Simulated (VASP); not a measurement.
# CsRu4 (C2/m) in VASP: single point with PBE

Aim: the single point of CsRu4 with PBE.

Program: VASP 6.6.1. These are calculated values, not measurements. Logs are shortened: lines on timing, memory, paths and dates and some standing lists are left out, and cuts for length are marked.

## (1) The cell of the first run

Symmetry: C2/m, No. 12, monoclinic system. The conventional cell has a = 7.107 Å, b = 4.133 Å, c = 8.824 Å, α = 90.00°, β = 90.01°, γ = 90.00°. Cs (site symmetry 2/m) has 12 Ru at 3.89 to 4.13 Å and 6 Cs at 4.11 to 4.13 Å within 5.1 Å. Ru (site symmetry m) has 4 Ru at 2.37 to 2.40 Å within 3.1 Å. Within 3.2 Å of Ru (site symmetry m) lie 7 Ru at 2.37 to 3.16 Å.

## (2) Single point, PBE

INCAR

```
SYSTEM = CsRu4
  ALGO = Fast
  EDIFF = 1E-6
  ENCUT = 520
  GGA = PE
  ISIF = 2
  ISMEAR = 0
  LASPH = .TRUE.
  LCHARG = .FALSE.
  LREAL = .FALSE.
  LWAVE = .FALSE.
  NBANDS = 40
  NELM = 80
  PREC = Accurate
  SIGMA = 0.1
```

KPOINTS

```
k-points
0
G
  8 8 4
  0 0 0
```

POSCAR

```
CsRu4
1.0
    3.5532543225     -2.0665155099      0.0042396271
    3.5532543225      2.0665155099      0.0042396271
   -0.0124111976      0.0000000000      8.8236922893
Cs Ru
1 4
Direct
    0.0000000000      0.0000000000      0.0000000000
    0.3331893708      0.3331893708      0.6509832993
    0.6668106292      0.6668106292      0.3490167007
    0.6675889276      0.6675889276      0.6173515738
    0.3324110724      0.3324110724      0.3826484262
```

Potentials or basis: VASP PAW PBE potentials, release 64 (Cs_sv, Ru_pv).

Command:

```console
> cat potpaw_PBE.64/Cs_sv/POTCAR potpaw_PBE.64/Ru_pv/POTCAR > POTCAR
> mpirun -np 1 vasp_std > vasp.out
```

OUTCAR:

```text
SYSTEM = CsRu4
   EDIFF = 1E-6
   ENCUT = 520
   GGA = PE
   ISIF = 2
   ISMEAR = 0
   LASPH = .TRUE.
   LREAL = .FALSE.
   NELM = 80
   PREC = Accurate

 ion  position               nearest neighbor table
   1  0.000  0.000  0.000-
   2  0.333  0.333  0.651-   5 2.37   4 2.39   4 2.40   4 2.40
   3  0.667  0.667  0.349-   4 2.37   5 2.39   5 2.40   5 2.40
   4  0.668  0.668  0.617-   3 2.37   2 2.39   2 2.40   2 2.40   5 3.15   5 3.15   5 3.16
   5  0.332  0.332  0.383-   2 2.37   3 2.39   3 2.40   3 2.40   4 3.15   4 3.15   4 3.16

  LATTYP: Found a base centered monoclinic cell.
 ALAT       =     7.1065137036
 B/A-ratio  =     0.5815834870
 C/A-ratio  =     1.2416356861
 COS(beta)  =    -0.0002134087

  Lattice vectors:

 A1 = (   3.5532543225,  -2.0665155099,   0.0042396271)
 A2 = (   3.5532543225,   2.0665155099,   0.0042396271)
 A3 = (  -0.0124111976,   0.0000000000,   8.8236922893)

Analysis of symmetry for initial positions (statically):
=====================================================================
 Subroutine PRICEL returns:
 Original cell was already a primitive cell.

 Routine SETGRP: Setting up the symmetry group for a
 base centered monoclinic supercell.

 Subroutine GETGRP returns: Found  4 space group operations
 (whereof  4 operations were pure point group operations)
 out of a pool of  4 trial point group operations.

The static configuration has the point symmetry C_2h.

Analysis of symmetry for dynamics (positions and initial velocities):
=====================================================================
 Subroutine PRICEL returns:
 Original cell was already a primitive cell.

 Routine SETGRP: Setting up the symmetry group for a
 base centered monoclinic supercell.

 Subroutine GETGRP returns: Found  4 space group operations
 (whereof  4 operations were pure point group operations)
 out of a pool of  4 trial point group operations.

The dynamic configuration has the point symmetry C_2h.

 Subroutine INISYM returns: Found  4 space group operations
 (whereof  4 operations are pure point group operations),
 and found     1 'primitive' translations

----------------------------------------------------------------------------------------

                                     Primitive cell

  volume of cell :     129.5824

  direct lattice vectors                    reciprocal lattice vectors
     3.553254322 -2.066515510  0.004239627     0.140715838 -0.241953180  0.000197928
     3.553254322  2.066515510  0.004239627     0.140715838  0.241953180  0.000197928
    -0.012411198  0.000000000  8.823692289    -0.000135223  0.000000000  0.113331051

  length of vectors
     4.110489096  4.110489096  8.823701018     0.279896995  0.279896995  0.113331132

  position of ions in fractional coordinates (direct lattice)
     0.000000000  0.000000000  0.000000000
     0.333189371  0.333189371  0.650983299
     0.666810629  0.666810629  0.349016701
     0.667588928  0.667588928  0.617351574
     0.332411072  0.332411072  0.382648426

  ion indices of the primitive-cell ions
   primitive index   ion index
                 1           1
                 2           2
                 3           3
                 4           4
                 5           5

----------------------------------------------------------------------------------------

 KPOINTS: k-points

Automatic generation of k-mesh.
 Grid dimensions read from file:
 generate k-points for:    8    8    4

 Generating k-lattice:

  Cartesian coordinates                     Fractional coordinates (reciprocal lattice)
     0.017589480 -0.030244148  0.000024741     0.125000000 -0.000000000  0.000000000
     0.017589480  0.030244148  0.000024741    -0.000000000  0.125000000  0.000000000
    -0.000033806  0.000000000  0.028332763    -0.000000000 -0.000000000  0.250000000

  Length of vectors
     0.034987124  0.034987124  0.028332783

  Shift w.r.t. Gamma in fractional coordinates (k-lattice)
     0.000000000  0.000000000  0.000000000

 Subroutine IBZKPT returns following result:
 ===========================================

 Found     78 irreducible k-points:

 Following reciprocal coordinates:
            Coordinates               Weight
  0.000000  0.000000  0.000000      1.000000
  0.125000 -0.000000  0.000000      4.000000
  0.250000 -0.000000  0.000000      4.000000
  0.375000 -0.000000  0.000000      4.000000
  0.500000 -0.000000  0.000000      2.000000
  0.125000  0.125000  0.000000      2.000000
[... 16 lines left out ...]
  0.125000 -0.000000  0.250000      4.000000
  0.250000 -0.000000  0.250000      4.000000
 [... further k-points ...]
   k-points           NKPTS =     78   k-points in BZ     NKDIM =     78   number of bands    NBANDS=     40
   number of dos      NEDOS =    301   number of ions     NIONS =      5
   total plane-waves  NPLWV =  71680
   dimension x,y,z NGX =    32 NGY =   32 NGZ =   70
   dimension x,y,z NGXF=    64 NGYF=   64 NGZF=  140
   ions per type =               1   4
   NGX,Y,Z   is equivalent  to a cutoff of  12.94, 12.94, 13.19 a.u.
   NGXF,Y,Z  is equivalent  to a cutoff of  25.88, 25.88, 26.38 a.u.
 SYSTEM =  CsRu4
   PREC   = accura    normal or accurate (medium, high low for compatibility)
   ISTART =      0    job   : 0-new  1-cont  2-samecut
   ICHARG =      2    charge: 1-file 2-atom 10-const
   ISPIN  =      1    spin polarized calculation?
   LNONCOLLINEAR =      F non collinear calculations
   LSORBIT =      F    spin-orbit coupling
   LASPH  =      T    aspherical Exc in radial PAW
   ENCUT  =  520.0 eV  38.22 Ry    6.18 a.u.   7.64  7.64 16.41*2*pi/ulx,y,z
   NELM   =     80;   NELMIN=  2; NELMDL= -5     # of ELM steps
   EDIFF  = 0.1E-05   stopping-criterion for ELM
   LREAL  =      F    real-space projection
   EDIFFG = 0.1E-04   stopping-criterion for IOM
   NSW    =      0    number of steps for IOM
   IBRION =     -1    ionic relax: 0-MD 1-quasi-New 2-CG
   NFREE  =      0    steps in history (QN), initial steepest desc. (CG)
   ISIF   =      2    stress and relaxation
   ISYM   =      2    0-nonsym 1-usesym 2-fastsym
   POTIM  = 0.5000    time-step for ionic-motion
   TEBEG  =    0.0;   TEEND  =   0.0 temperature during run
   PSTRESS=    0.0 pullay stress
   NELECT =      65.0000    total number of electrons
   NUPDOWN=      -1.0000    fix difference up-down
   EMIN   =  10.00;   EMAX   =-10.00  energy-range for DOS
   EFERMI =   0.00;   METHOD = LEGACY
   ISMEAR =     0;   SIGMA  =   0.10  broadening in eV -4-tet -1-fermi 0-gaus
   EFERMI_NEDOS =   21; number of points for ismear=-14 and -15
   IALGO  =     68    algorithm
   IMIX   =      4    mixing-type and parameters
     AMIX     =   0.40;   BMIX     =  1.00
     AMIX_MAG =   1.60;   BMIX_MAG =  1.00
  volume/ion in A,a.u.               =      25.92       174.89
  Fermi-wavevector in a.u.,A,eV,Ry     =   1.300760  2.458081 23.020749  1.691977
  Thomas-Fermi vector in A             =   2.431938
   LORBIT       =      0    0 simple, 1 ext, 2 COOP (PROOUT), +10 PAW based schemes
   GGA     = PE    functional components
   LHFCALC =     F    Hartree Fock is set to
   AEXX    =    0.0000 exact exchange contribution
   IVDW    =     0    specifies the selected vdW correction
   LEPSILON=     F    determine dielectric tensor
   LRPA    =     F    only Hartree local field effects (RPA)
 non-spin polarized calculation
 RMM-DIIS sequential band-by-band and
 Gauss-broadening in eV      SIGMA  =   0.10
  energy-cutoff  :      520.00
  volume of cell :      129.58
 maximum number of plane-waves:      3528
   NGX = 15   NGY = 15   NGZ = 33

 number of electron      65.0000006 magnetization

 Free energy of the ion-electron system (eV)
  ---------------------------------------------------
  ext. energy  EPLUGINS =         0.00000000
  ---------------------------------------------------
  free energy    TOTEN  =       -33.37356427 eV

  energy without entropy =      -33.35734366  energy(sigma->0) =      -33.36545397

 E-fermi :   5.5481     XC(G=0): -10.0996

 val. band max:        5.5465338244   @ k =  -0.2500  -0.3750   0.2500
 cond. band min:       5.5571095666   @ k =   0.3750   0.2500   0.2500
 fundamental gap:      0.0105757422
 Fermi energy:         5.5481110655

 k-point     1 :       0.0000    0.0000    0.0000
  band No.  band energies     occupation
      1     -37.9423      2.00000
      2     -37.9323      2.00000
      3     -37.8746      2.00000
      4     -37.8234      2.00000
      5     -37.8141      2.00000
      6     -37.6120      2.00000
[... 32 lines left out ...]
     39       6.8774      0.00000
     40       8.2485      0.00000

 k-point     2 :       0.1250   -0.0000    0.0000
  band No.  band energies     occupation
      1     -37.9484      2.00000
      2     -37.9131      2.00000
      3     -37.8863      2.00000
      4     -37.8289      2.00000
      5     -37.7737      2.00000
      6     -37.6234      2.00000
[... 32 lines left out ...]
     39       6.9762      0.00000
     40       8.5097      0.00000

 k-point     3 :       0.2500   -0.0000    0.0000
  band No.  band energies     occupation
      1     -37.9782      2.00000
      2     -37.8816      2.00000
      3     -37.8572      2.00000
      4     -37.8427      2.00000
      5     -37.6825      2.00000
      6     -37.6531      2.00000
[... 32 lines left out ...]
     39       7.0740      0.00000
     40       8.4723      0.00000

 k-point     4 :       0.3750   -0.0000    0.0000
  band No.  band energies     occupation
      1     -38.0067      2.00000
      2     -37.8843      2.00000
      3     -37.8568      2.00000
      4     -37.7569      2.00000
      5     -37.6929      2.00000
      6     -37.5817      2.00000
[... 32 lines left out ...]
     39       7.3558      0.00000
     40       8.6135      0.00000
[... 772 lines left out ...]
     39       7.0121      0.00000
     40       8.0902      0.00000

 k-point    23 :       0.1250   -0.0000    0.2500
  band No.  band energies     occupation
      1     -37.9484      2.00000
      2     -37.9131      2.00000
      3     -37.8863      2.00000
      4     -37.8289      2.00000
      5     -37.7737      2.00000
      6     -37.6234      2.00000
[... 32 lines left out ...]
     39       7.0675      0.00000
     40       8.3358      0.00000

 k-point    24 :       0.2500   -0.0000    0.2500
  band No.  band energies     occupation
      1     -37.9782      2.00000
      2     -37.8816      2.00000
      3     -37.8572      2.00000
      4     -37.8427      2.00000
      5     -37.6825      2.00000
      6     -37.6531      2.00000
[... 32 lines left out ...]
     39       7.1402      0.00000
     40       8.5361      0.00000

 [... further k-points ...]

------------------------ aborting loop because EDIFF is reached ----------------------------------------

  FORCE on cell =-STRESS in cart. coord.  units (eV):
  Direction    XX          YY          ZZ          XY          YZ          ZX
  --------------------------------------------------------------------------------------
  -------------------------------------------------------------------------------------
  Total        0.1581615      0.1739292      0.1949798      0.0000000      0.0000000     -0.0001021
  in kB        1.9555336      2.1504881      2.4107614      0.0000000      0.0000000     -0.0012630
  external PRESSURE =       2.1722610 kB  Pullay stress =       0.0000000 kB

 VOLUME and BASIS-vectors are now :
 -----------------------------------------------------------------------------
  energy-cutoff  :      520.00
  volume of cell :      129.58
      direct lattice vectors                 reciprocal lattice vectors
     3.553254322 -2.066515510  0.004239627     0.140715838 -0.241953180  0.000197928
     3.553254322  2.066515510  0.004239627     0.140715838  0.241953180  0.000197928
    -0.012411198  0.000000000  8.823692289    -0.000135223  0.000000000  0.113331051

 POSITION                                       TOTAL-FORCE (eV/Angst)
 -----------------------------------------------------------------------------------
      0.00000      0.00000      0.00000        -0.000000      0.000000     -0.000000
      2.35973      0.00000      5.74690         0.000151      0.000000      0.045034
      4.73436      0.00000      3.08527        -0.000151      0.000000     -0.045034
      4.73656      0.00000      5.45298         0.001428      0.000000      0.029856
      2.35753      0.00000      3.37919        -0.001428      0.000000     -0.029856
 -----------------------------------------------------------------------------------
    total drift:                                0.000000     -0.000000     -0.000000

  FREE ENERGIE OF THE ION-ELECTRON SYSTEM (eV)
  ---------------------------------------------------
  free  energy   TOTEN  =       -33.3735642665 eV

  energy  without entropy=      -33.3573436648  energy(sigma->0) =      -33.36545397
```

Run time: 4 min. Hardware: 1 thread of Intel Xeon 6975P-C (Granite Rapids), shared host; peak memory 0.46 GiB.

What came out:

```
Free energy            : -33.3736 eV
Pressure               : 0.2 GPa
Largest force          : 0.045 eV/Å
Band gap on the k mesh : zero (an odd number of electrons rules out a gap without spin polarisation)
```

Forces in eV/Å, atoms in the order of the input:
```
Cs   0.000  0.000  0.000
Ru   0.000  0.000  0.045
Ru   0.000  0.000 -0.045
Ru   0.001  0.000  0.030
Ru  -0.001  0.000 -0.030
```

Caveat: spin-orbit coupling is left out, which moves the levels of the heavy elements.
